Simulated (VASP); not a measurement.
Here is a VASP 6.6.1 calculation.

INCAR

```
PREC = Accurate
ENCUT = 500
EDIFF = 1E-6
ISMEAR = -1
SIGMA = 0.1
LREAL = False
LASPH = True
NELM = 120
ALGO = Normal
ISIF = 2
LWAVE = False
LCHARG = True
GGA = PE
LELF = True
LVHAR = True
NBANDS = 21
GGA_COMPAT = False
```

The input KPOINTS:

```
Automatic mesh
0
Gamma
  12 12 12
```

File POSCAR:

```
W
1.0
    0.0000000000      2.2344118557      2.2344118557
    2.2344118557      0.0000000000      2.2344118557
    2.2344118557      2.2344118557      0.0000000000
W
2
Direct
   -0.1250000000     -0.1250000000     -0.1250000000
    0.1250000000      0.1250000000      0.1250000000
```

Potentials or basis: VASP PAW PBE potentials, release 64 (W_sv).

Command:

```sh
$ cat potpaw_PBE.64/W_sv/POTCAR > POTCAR
$ mpirun -np 1 vasp_std > vasp.out
```

(1) Predict the pressure.

(2) What does it give for the band gap on the k mesh?

Results:

(1) 500.4 GPa.

(2) zero (bands 14 and 15 overlap by 1.74 eV).

Caveat: atoms lie so close that the PAW spheres overlap strongly, which falsifies energies and pressures; the cell stands under pressure; spin-orbit coupling is left out, which moves the levels of the heavy elements.

The PBE single point behind this (2 atoms in its input) needed 30 s of wall time on one MPI rank of Intel Xeon (Emerald Rapids). The host was shared with other jobs.
